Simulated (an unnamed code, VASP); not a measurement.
## Cd: VASP beside the unnamed code

```
CELL_PARAMETERS angstrom
2.73340 0.00000 0.00000
0.00000 2.73340 0.00000
0.00000 0.00000 2.73340
ATOMIC_POSITIONS crystal
Cd 0.00000 0.00000 0.00000
```

Alike in both runs: task single point; functional LDA; k mesh 12 × 12 × 12; occupations fermi-dirac, width 0.1 eV; no spin polarisation.

```csv
,VASP,unnamed code
version,VASP 6.6.1,unnamed code
potentials or method,"VASP PAW LDA potentials, release 64 (Cd), cutoff 520 eV","plane waves (420 eV) with PAW, scalar-relativistic"
valence electrons in the cell,12,20
```

The unnamed code gave:

| Quantity | Value |
| --- | --- |
| pressure (GPa) | 9.6 |

Q: Which values does VASP return?

A: Pressure (GPa): 10.6.

LDA's correlation is that of Perdew and Zunger in VASP and of Perdew and Wang (1992) in the unnamed code. VASP's potentials hold 12 valence electrons a cell and the unnamed code's 20, so a difference there can come from the potentials and not from the codes.

Time and hardware:

- unnamed code: 0.85 s of wall time on 2 threads of an Intel Xeon Platinum 8375C (Ice Lake), started by `dft run input.yaml --threads 2 --pin off --max-ram 5120MiB --backend cpu --events-out ev --progress --plain --runs-dir out`.

Each time is that of a single run on a host shared with other jobs, which can slow it. A time includes anything else that the run computed. The unnamed code was a development build. These times show the scale of the cost.
